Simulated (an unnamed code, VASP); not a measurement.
# LiF: VASP beside the unnamed code

```xyz
6
Lattice="1.4805 -2.5680 0.0000 1.4805 2.5680 0.0000 0.0000 0.0000 7.3630" Properties=species:S:1:pos:R:3 pbc="T T T"
Li    0.7402    1.2840    2.4546
Li    0.7402   -1.2840    4.9084
Li    1.4805    0.0000    0.0000
F     0.7402   -1.2840    1.2271
F     0.7402    1.2840    6.1360
F     0.0000    0.0000    3.6815
```

Alike in both runs: functional PBE; k mesh 10 × 10 × 4; occupations gaussian, width 0.02 eV; no spin polarisation.

The unnamed code relaxed the structure, and its values are those at the end. VASP's run is a single point on that final structure, the one shown.

```csv
,VASP,unnamed code
version,VASP 6.6.1,unnamed code
potentials or method,"VASP PAW PBE potentials, release 64 (Li_sv, F)","scalar-relativistic, plane waves, PAW"
plane-wave cutoff (eV),520,420
valence electrons in the cell,30,30
```

|  | VASP | unnamed code | unnamed code less VASP |
| --- | --- | --- | --- |
| gap on the k mesh at the Fermi level (eV) | 7.76 | 7.77 | +0.009 |
| least direct gap on the mesh (eV) | 7.79 | 7.80 | +0.010 |

Noted on VASP's run: the cutoff is under 1.25 times that of the potentials, so the pressure is a little rough.

Run times:

- unnamed code: 41 s of wall time on 1 thread of an Arm Neoverse V1, started by `dft run input.yaml --threads 1 --pin off --max-ram 2560MiB --backend cpu --events-out ev --progress --plain --runs-dir out`.

Each time is that of a single run on a shared host, so it is rough. The unnamed code's time covers its whole relaxation, of 4 steps. The unnamed code was a development build.
